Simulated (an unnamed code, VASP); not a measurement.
# One calculation of CdSe, two programs

File INCAR:

```
PREC = Accurate ; ENCUT = 500
EDIFF = 1E-6 ; ISMEAR = -1
SIGMA = 0.02 ; LREAL = False
LASPH = True ; NELM = 120
ALGO = Normal ; ISIF = 2
LWAVE = False ; LCHARG = False
GGA = PE ; NBANDS = 16
GGA_COMPAT = False
```

KPOINTS

```
regular mesh
0
Gamma
  8 8 8
```

The input POSCAR:

```
CdSe
1.0
    0.0000000000      3.0678017004      3.2015578546
    3.0678017004      0.0000000000      3.2015578546
    3.0678017004      3.0678017004      0.0000000000
Cd Se
1 1
Direct
    0.0000000000      0.0000000000      0.0000000000
    0.7500000000      0.7500000000      0.7500000000
```

Input for the unnamed code:

```yaml
crystal:
  lattice:
    - [0.0, 3.0678017004, 3.2015578546]
    - [3.0678017004, 0.0, 3.2015578546]
    - [3.0678017004, 3.0678017004, 0.0]
  atoms:
    - { symbol: Cd, position: [0.0, 0.0, 0.0] }
    - { symbol: Se, position: [0.75, 0.75, 0.75] }
kpoints:
  mp_grid: { grid: [8, 8, 8] }
  band_path:
    path:
      - [0.0, 0.0, 0.0]
      - [-0.5, -0.5, 0.0]
      - [-0.375, -0.375, 0.25]
      - [-0.375, 0.0, 0.375]
      - [0.0, 0.0, 0.5]
      - [-0.5, -0.25, 0.25]
    npoints: 1
hamiltonian:
  xc: pbe
scf:
  occupations: { method: fermi_dirac, width: 0.02 }
  n_extra_bands: 4
output:
  forces: true
  stress: true
  eigenvalues: true
```

Change from the starting cell: uniaxial_z strain +4.4%.

Alike in both runs: task single point; functional PBE; k mesh 8 × 8 × 8; occupations fermi-dirac, width 0.02 eV; no spin polarisation.

```csv
,VASP,unnamed code
version,VASP 6.6.1,unnamed code
potentials or method,"VASP PAW PBE potentials, release 64 (Cd, Se)","plane waves, PAW"
plane-wave cutoff (eV),500,420
valence electrons in the cell,18,36
```

VASP gave:

- pressure (GPa): -0.4
- traceless stress, the component that is largest in VASP (GPa): -0.55

Q: Which values does the unnamed code return?

A: Pressure (GPa): -0.6; traceless stress, the component that is largest in VASP (GPa): -0.56.

VASP's potentials hold 18 valence electrons a cell and the unnamed code's 36, so a difference there can come from the potentials and not from the codes.

Cost of the runs:

- unnamed code: 2.5 s of wall time on 4 threads of an Arm Neoverse V1, started by `dft run input.yaml --threads 4 --pin off --max-ram 4608MiB --backend cpu --events-out ev --progress --plain --runs-dir out`.

Each run was timed once on a shared host, so it is rough. A time includes anything else that the run computed. The unnamed code was a development build. These times show the scale of the cost.
